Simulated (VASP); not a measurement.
MoS2: single point with r2SCAN

System: MoS2, a slab with vacuum.

```
CELL_PARAMETERS angstrom
3.18348 0.00000 0.00000
-1.59174 2.75698 0.00000
0.00000 0.00000 25.17950
ATOMIC_POSITIONS crystal
S 0.66667 0.33333 0.58005
S 0.66667 0.33333 0.70417
Mo 0.00000 0.00000 0.64258
```

```yaml
Program: VASP 6.6.1
Task: single point
Functional: r2SCAN
Potentials_or_basis: VASP PAW PBE potentials, release 64 (S, Mo_sv)
Cutoff: 440 eV
k_mesh: 12 × 12 × 1
Occupations: gaussian, width 0.04 eV
Spin: no spin polarisation
Dipole_correction: yes
Further_INCAR_settings: ALGO = Normal; EDIFF = 1e-06; NBANDS = 20
```

The largest force is 0.374 eV/Å and the band gap on the k mesh is 1.76 eV (least direct gap 1.79 eV).

Forces on the atoms (eV/Å):
```
S    0.000  0.000  0.374
S    0.000  0.000 -0.012
Mo   0.000  0.000 -0.363
```

Levels at points of the mesh, in eV from the valence-band top:
```
           k point  band 10  band 11  band 12  band 13  band 14  band 15  band 16  band 17
(0.00, 0.00, 0.00)    -1.91    -1.62    -1.62     0.00     2.91     2.91     3.16     3.16
(0.50, 0.00, 0.00)    -3.35    -2.03    -1.10    -0.66     2.37     2.89     4.16     4.52
```

Run time: 5.5 min on 1 thread of Intel Xeon 8481C, on a shared host, peak memory 0.37 GiB.

Caveat: the PAW data sets were made with another functional, which shifts forces and pressure a little.
